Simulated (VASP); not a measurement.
A run of VASP 6.6.1:

File INCAR:

```
SYSTEM = Zr
PREC     = Accurate       ! precision mode
ENCUT    = 500            ! plane-wave cutoff, eV
EDIFF    = 1E-6           ! SCF threshold, eV
ISMEAR   = 0              ! smearing method
SIGMA    = 0.1            ! smearing width, eV
LREAL    = .FALSE.        ! projectors in reciprocal space
LASPH    = .TRUE.         ! aspherical terms in the spheres
NELM     = 120            ! most SCF steps
ALGO     = Normal         ! electronic algorithm
ISIF     = 2              ! what is computed and relaxed
LWAVE    = .FALSE.        ! write WAVECAR
LCHARG   = .FALSE.        ! write CHGCAR
GGA      = PE             ! functional
NBANDS   = 19             ! bands
GGA_COMPAT= .FALSE.
```

The input KPOINTS:

```
Automatic mesh
0
G
  14 14 8
  0 0 0
```

The input POSCAR:

```
Zr
1.0
    3.1064674115      0.0111827138      0.0053327971
   -1.5435491914      2.7090955526     -0.0144781472
    0.0084925500     -0.0217203400      4.8923264400
Zr
2
Direct
    0.3656237607      0.6829314548      0.2416859613
    0.6343762393      0.3170685452      0.7583140387
```

Potentials or basis: VASP PAW PBE potentials, release 64 (Zr_sv).

Command:

```console
$ cat potpaw_PBE.64/Zr_sv/POTCAR > POTCAR
$ mpirun -np 1 vasp_std > vasp.out
```

Hardware: 1 thread of Oxide Virtual Turin-like Processor (shared host).

Problem. Estimate the wall time of this run.

Solution. It took 7.6 min on 1 thread of Oxide Virtual Turin-like Processor, on a shared host, peak memory 0.51 GiB. Counts: scf iterations 12, k points 788.
